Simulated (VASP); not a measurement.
# MoS2 in VASP: single point with r2SCAN

Aim: the single point of MoS2 with r2SCAN.

Program: VASP 6.6.1. These are calculated values, not measurements. Logs are shortened: lines on timing, memory, paths and dates and some standing lists are left out, and cuts for length are marked.

### 1 The cell of the first run

The cell holds a slab with vacuum, 3 atoms: a = 3.242 Å, b = 3.242 Å, c = 26.120 Å, α = 90.00°, β = 90.00°, γ = 120.00°.

### 2 Single point, r2SCAN

The input, POSCAR:

```
MoS2
1.0
    3.2424925852      0.0000000000      0.0000000000
   -1.6212462926      2.8080809504      0.0000000000
    0.0000000000      0.0000000000     26.1200000000
S Mo
2 1
Direct
    0.6666666667      0.3333333333      0.2946839465
    0.6666666667      0.3333333333      0.4121621636
    0.3333333333      0.6666666667      0.3534282185
```

The input, INCAR.step1:

```
  ALGO = Normal
  DIPOL = 0.5 0.5 0.353
  EDIFF = 1E-5
  ENCUT = 440
  GGA = PE
  GGA_COMPAT = False
  IDIPOL = 3
  ISMEAR = 0
  LASPH = True
  LCHARG = False
  LDIPOL = True
  LREAL = False
  LWAVE = True
  NBANDS = 20
  NELM = 120
  NELMDL = -8
  PREC = Accurate
  SIGMA = 0.04
```

The input, INCAR.step2:

```
  ALGO = Normal
  DIPOL = 0.5 0.5 0.353
  EDIFF = 1E-6
  ENCUT = 440
  GGA_COMPAT = False
  IDIPOL = 3
  ISIF = 2
  ISMEAR = 0
  ISTART = 1
  LASPH = True
  LCHARG = False
  LDIPOL = True
  LMIXTAU = True
  LREAL = False
  LWAVE = False
  METAGGA = R2SCAN
  NBANDS = 20
  NELM = 120
  PREC = Accurate
  SIGMA = 0.04
```

The input, KPOINTS:

```
k-points
0
Gamma
  12 12 1
```

Potentials or basis: VASP PAW PBE potentials, release 64 (S, Mo_sv).

On the command line:

```sh
$ cat potpaw_PBE.64/S/POTCAR potpaw_PBE.64/Mo_sv/POTCAR > POTCAR
$ cp INCAR.step1 INCAR
$ mpirun -np 1 vasp_std > vasp.out
$ cp INCAR.step2 INCAR
$ mpirun -np 1 vasp_std > vasp.out
```

OUTCAR:

```text
EDIFF = 1E-6
   ENCUT = 440
   ISIF = 2
   ISMEAR = 0
   ISTART = 1
   LASPH = True
   LREAL = False
   METAGGA = R2SCAN
   NELM = 120
   PREC = Accurate

 ion  position               nearest neighbor table
   1  0.667  0.333  0.295-   3 2.42   3 2.42   3 2.42
   2  0.667  0.333  0.412-   3 2.42   3 2.42   3 2.42
   3  0.333  0.667  0.353-   2 2.42   2 2.42   2 2.42   1 2.42   1 2.42   1 2.42

  LATTYP: Found a hexagonal cell.
 ALAT       =     3.2424925852
 C/A-ratio  =     8.0555311427

  Lattice vectors:

 A1 = (   3.2424925852,   0.0000000000,   0.0000000000)
 A2 = (  -1.6212462926,   2.8080809504,   0.0000000000)
 A3 = (   0.0000000000,   0.0000000000,  26.1200000000)

Analysis of symmetry for initial positions (statically):
=====================================================================
 Subroutine PRICEL returns:
 Original cell was already a primitive cell.

 Routine SETGRP: Setting up the symmetry group for a
 hexagonal supercell.

 Subroutine GETGRP returns: Found  6 space group operations
 (whereof  6 operations were pure point group operations)
 out of a pool of 24 trial point group operations.

The static configuration has the point symmetry C_3v.

Analysis of symmetry for dynamics (positions and initial velocities):
=====================================================================
 Subroutine PRICEL returns:
 Original cell was already a primitive cell.

 Routine SETGRP: Setting up the symmetry group for a
 hexagonal supercell.

 Subroutine GETGRP returns: Found  6 space group operations
 (whereof  6 operations were pure point group operations)
 out of a pool of 24 trial point group operations.

The dynamic configuration has the point symmetry C_3v.

 Subroutine INISYM returns: Found  6 space group operations
 (whereof  6 operations are pure point group operations),
 and found     1 'primitive' translations

----------------------------------------------------------------------------------------

                                     Primitive cell

  volume of cell :     237.8273

  direct lattice vectors                    reciprocal lattice vectors
     3.242492585  0.000000000  0.000000000     0.308404714  0.178057545  0.000000000
    -1.621246293  2.808080950  0.000000000     0.000000000  0.356115090  0.000000000
     0.000000000  0.000000000 26.120000000     0.000000000  0.000000000  0.038284839

  length of vectors
     3.242492585  3.242492585 26.120000000     0.356115090  0.356115090  0.038284839

  position of ions in fractional coordinates (direct lattice)
     0.666666667  0.333333333  0.294683947
     0.666666667  0.333333333  0.412162164
     0.333333333  0.666666667  0.353428218

  ion indices of the primitive-cell ions
   primitive index   ion index
                 1           1
                 2           2
                 3           3

----------------------------------------------------------------------------------------

 KPOINTS: k-points

Automatic generation of k-mesh.
 Grid dimensions read from file:
 generate k-points for:   12   12    1

 Generating k-lattice:

  Cartesian coordinates                     Fractional coordinates (reciprocal lattice)
     0.025700393  0.014838129  0.000000000     0.083333333  0.000000000  0.000000000
     0.000000000  0.029676257  0.000000000     0.000000000  0.083333333  0.000000000
     0.000000000  0.000000000  0.038284839     0.000000000  0.000000000  1.000000000

  Length of vectors
     0.029676257  0.029676257  0.038284839

  Shift w.r.t. Gamma in fractional coordinates (k-lattice)
     0.000000000  0.000000000  0.000000000

 Subroutine IBZKPT returns following result:
 ===========================================

 Found     19 irreducible k-points:

 Following reciprocal coordinates:
            Coordinates               Weight
  0.000000  0.000000  0.000000      1.000000
  0.083333  0.000000  0.000000      6.000000
  0.166667  0.000000  0.000000      6.000000
  0.250000  0.000000  0.000000      6.000000
  0.333333  0.000000  0.000000      6.000000
  0.416667  0.000000  0.000000      6.000000
[... 11 lines left out ...]
  0.333333  0.250000  0.000000     12.000000
  0.333333  0.333333  0.000000      2.000000
   k-points           NKPTS =     19   k-points in BZ     NKDIM =     19   number of bands    NBANDS=     20
   number of dos      NEDOS =    301   number of ions     NIONS =      3
   total plane-waves  NPLWV = 103680
   dimension x,y,z NGX =    24 NGY =   24 NGZ =  180
   dimension x,y,z NGXF=    48 NGYF=   48 NGZF=  360
   ions per type =               2   1
   NGX,Y,Z   is equivalent  to a cutoff of  12.31, 12.31, 11.46 a.u.
   NGXF,Y,Z  is equivalent  to a cutoff of  24.61, 24.61, 22.91 a.u.
 SYSTEM =  unknown system
   PREC   = accura    normal or accurate (medium, high low for compatibility)
   ISTART =      1    job   : 0-new  1-cont  2-samecut
   ICHARG =      0    charge: 1-file 2-atom 10-const
   ISPIN  =      1    spin polarized calculation?
   LNONCOLLINEAR =      F non collinear calculations
   LSORBIT =      F    spin-orbit coupling
   LASPH  =      T    aspherical Exc in radial PAW
   ENCUT  =  440.0 eV  32.34 Ry    5.69 a.u.   5.55  5.55 44.67*2*pi/ulx,y,z
   NELM   =    120;   NELMIN=  2; NELMDL=  0     # of ELM steps
   EDIFF  = 0.1E-05   stopping-criterion for ELM
   LREAL  =      F    real-space projection
   EDIFFG = 0.1E-04   stopping-criterion for IOM
   NSW    =      0    number of steps for IOM
   IBRION =     -1    ionic relax: 0-MD 1-quasi-New 2-CG
   NFREE  =      0    steps in history (QN), initial steepest desc. (CG)
   ISIF   =      2    stress and relaxation
   ISYM   =      2    0-nonsym 1-usesym 2-fastsym
   POTIM  = 0.5000    time-step for ionic-motion
   TEBEG  =    0.0;   TEEND  =   0.0 temperature during run
   PSTRESS=    0.0 pullay stress
   NELECT =      26.0000    total number of electrons
   NUPDOWN=      -1.0000    fix difference up-down
   EMIN   =  10.00;   EMAX   =-10.00  energy-range for DOS
   EFERMI =   0.00;   METHOD = LEGACY
   ISMEAR =     0;   SIGMA  =   0.04  broadening in eV -4-tet -1-fermi 0-gaus
   EFERMI_NEDOS =   21; number of points for ismear=-14 and -15
   IALGO  =     38    algorithm
   IMIX   =      4    mixing-type and parameters
     AMIX     =   0.40;   BMIX     =  1.00
     AMIX_MAG =   1.60;   BMIX_MAG =  1.00
  volume/ion in A,a.u.               =      79.28       534.98
  Fermi-wavevector in a.u.,A,eV,Ry     =   0.782790  1.479259  8.337112  0.612760
  Thomas-Fermi vector in A             =   1.886586
   LORBIT       =      0    0 simple, 1 ext, 2 COOP (PROOUT), +10 PAW based schemes
   METAGGA = R2SCAN    functional components
   LHFCALC =     F    Hartree Fock is set to
   AEXX    =    0.0000 exact exchange contribution
   IVDW    =     0    specifies the selected vdW correction
   LEPSILON=     F    determine dielectric tensor
   LRPA    =     F    only Hartree local field effects (RPA)
 non-spin polarized calculation
 Gauss-broadening in eV      SIGMA  =   0.04
  energy-cutoff  :      440.00
  volume of cell :      237.83
 maximum number of plane-waves:      5051
 NGX is ok and might be reduce to    24
   NGX = 11   NGY = 11   NGZ = 89

 number of electron      26.0000001 magnetization

 dipolmoment           0.000000      0.000000      0.000007 electrons x Angstroem

 Free energy of the ion-electron system (eV)
  ---------------------------------------------------
  ext. energy  EPLUGINS =         0.00000000
  ---------------------------------------------------
  free energy    TOTEN  =       -44.96949211 eV

  energy without entropy =      -44.96949211  energy(sigma->0) =      -44.96949211

 E-fermi :  -2.7296     XC(G=0):  -2.8878

 val. band max:       -3.0477186066   @ k =   0.0000   0.0000   0.0000
 cond. band min:      -1.7882674985   @ k =   0.3333   0.3333   0.0000
 fundamental gap:      1.2594511082
 Fermi energy:        -2.7296102361

 k-point     1 :       0.0000    0.0000    0.0000
  band No.  band energies     occupation
      1     -66.1586      2.00000
      2     -39.5319      2.00000
      3     -39.3920      2.00000
      4     -39.3920      2.00000
      5     -17.9247      2.00000
      6     -16.4953      2.00000
[... 12 lines left out ...]
     19       2.9545      0.00000
     20       3.0696      0.00000

 k-point     2 :       0.0833    0.0000    0.0000
  band No.  band energies     occupation
      1     -66.1564      2.00000
      2     -39.5274      2.00000
      3     -39.4148      2.00000
      4     -39.3972      2.00000
      5     -17.8260      2.00000
      6     -16.4589      2.00000
[... 12 lines left out ...]
     19       3.0857      0.00000
     20       3.2864      0.00000

 k-point     3 :       0.1667    0.0000    0.0000
  band No.  band energies     occupation
      1     -66.1505      2.00000
      2     -39.5150      2.00000
      3     -39.4767      2.00000
      4     -39.4114      2.00000
      5     -17.5464      2.00000
      6     -16.3563      2.00000
[... 12 lines left out ...]
     19       3.4733      0.00000
     20       3.7148      0.00000

 k-point     4 :       0.2500    0.0000    0.0000
  band No.  band energies     occupation
      1     -66.1423      2.00000
      2     -39.5602      2.00000
      3     -39.4980      2.00000
      4     -39.4306      2.00000
      5     -17.1365      2.00000
      6     -16.2070      2.00000
[... 12 lines left out ...]
     19       4.0959      0.00000
     20       4.3316      0.00000

 k-point     5 :       0.3333    0.0000    0.0000
  band No.  band energies     occupation
      1     -66.1342      2.00000
      2     -39.6426      2.00000
      3     -39.4809      2.00000
      4     -39.4497      2.00000
      5     -16.6840      2.00000
      6     -16.0452      2.00000
[... 12 lines left out ...]
     19       4.8466      0.00000
     20       5.0687      0.00000

 k-point     6 :       0.4167    0.0000    0.0000
  band No.  band energies     occupation
      1     -66.1282      2.00000
      2     -39.7023      2.00000
      3     -39.4684      2.00000
      4     -39.4636      2.00000
      5     -16.3156      2.00000
      6     -15.9173      2.00000
[... 12 lines left out ...]
     19       5.1407      0.00000
     20       5.3258      0.00000

 k-point     7 :       0.5000    0.0000    0.0000
  band No.  band energies     occupation
      1     -66.1260      2.00000
      2     -39.7240      2.00000
      3     -39.4688      2.00000
      4     -39.4638      2.00000
      5     -16.1705      2.00000
      6     -15.8681      2.00000
[... 12 lines left out ...]
     19       5.1865      0.00000
     20       5.5932      0.00000
[... 162 lines left out ...]
 k-point    15 :       0.3333    0.1667    0.0000
  band No.  band energies     occupation
      1     -66.1260      2.00000
      2     -39.6827      2.00000
      3     -39.5116      2.00000
      4     -39.4639      2.00000
      5     -16.1867      2.00000
      6     -15.8528      2.00000
[... 12 lines left out ...]
     19       5.9302      0.00000
     20       5.9979      0.00000

 k-point    16 :       0.4167    0.1667    0.0000
  band No.  band energies     occupation
      1     -66.1242      2.00000
      2     -39.6971      2.00000
      3     -39.5205      2.00000
      4     -39.4599      2.00000
      5     -16.0603      2.00000
      6     -15.8060      2.00000
[... 12 lines left out ...]
     19       6.3024      0.00000
     20       6.4511      0.00000

 k-point    17 :       0.2500    0.2500    0.0000
  band No.  band energies     occupation
      1     -66.1261      2.00000
      2     -39.6632      2.00000
      3     -39.5316      2.00000
      4     -39.4639      2.00000
      5     -16.1921      2.00000
      6     -15.8477      2.00000
[... 12 lines left out ...]
     19       5.5526      0.00000
     20       6.0220      0.00000

 k-point    18 :       0.3333    0.2500    0.0000
  band No.  band energies     occupation
      1     -66.1231      2.00000
      2     -39.6677      2.00000
      3     -39.5644      2.00000
      4     -39.4576      2.00000
      5     -15.9967      2.00000
      6     -15.7682      2.00000
[... 12 lines left out ...]
     19       5.3846      0.00000
     20       6.6399      0.00000

 k-point    19 :       0.3333    0.3333    0.0000
  band No.  band energies     occupation
      1     -66.1220      2.00000
      2     -39.6442      2.00000
      3     -39.6018      2.00000
      4     -39.4554      2.00000
      5     -15.9264      2.00000
      6     -15.7350      2.00000
[... 12 lines left out ...]
     19       4.9146      0.00000
     20       6.9514      0.00000

------------------------ aborting loop because EDIFF is reached ----------------------------------------

 vacuum level on the upper side and lower side of the slab       (xc-potential included)        -0.057        -0.057

  FORCE on cell =-STRESS in cart. coord.  units (eV):
  Direction    XX          YY          ZZ          XY          YZ          ZX
  --------------------------------------------------------------------------------------
  -------------------------------------------------------------------------------------
  Total       -1.7506153     -1.7506153     -0.0430645      0.0000000      0.0000000      0.0000000
  in kB      -11.7934132    -11.7934132     -0.2901136      0.0000000      0.0000000      0.0000000
  external PRESSURE =      -7.9589800 kB  Pullay stress =       0.0000000 kB

 VOLUME and BASIS-vectors are now :
 -----------------------------------------------------------------------------
  energy-cutoff  :      440.00
  volume of cell :      237.83
      direct lattice vectors                 reciprocal lattice vectors
     3.242492585  0.000000000  0.000000000     0.308404714  0.178057545  0.000000000
    -1.621246293  2.808080950  0.000000000     0.000000000  0.356115090  0.000000000
     0.000000000  0.000000000 26.120000000     0.000000000  0.000000000  0.038284839

 POSITION                                       TOTAL-FORCE (eV/Angst)
 -----------------------------------------------------------------------------------
      1.62125      0.93603      7.69714         0.000000      0.000000     -0.001783
      1.62125      0.93603     10.76568        -0.000000      0.000000      0.005297
     -0.00000      1.87205      9.23155         0.000000      0.000000     -0.003514
 -----------------------------------------------------------------------------------
    total drift:                               -0.000001     -0.000002      0.000744

  FREE ENERGIE OF THE ION-ELECTRON SYSTEM (eV)
  ---------------------------------------------------
  free  energy   TOTEN  =       -44.9694921068 eV

  energy  without entropy=      -44.9694921068  energy(sigma->0) =      -44.96949211

 vacuum level on the upper side and lower side of the slab         2.863         2.863
```

Wall time 10 min (1 thread of Intel Xeon 8259CL, shared host); peak memory 0.38 GiB.

What came out:

| Quantity | Value |
| --- | --- |
| Free energy | -44.9695 eV |
| Largest force | 0.005 eV/Å |
| Band gap on the k mesh | 1.26 eV (least direct gap 1.57 eV) |

Forces on the atoms (eV/Å):
```
S    0.000  0.000 -0.002
S    0.000  0.000  0.005
Mo   0.000  0.000 -0.004
```

Caveat: the PAW data sets were made with another functional, which shifts forces and pressure a little.
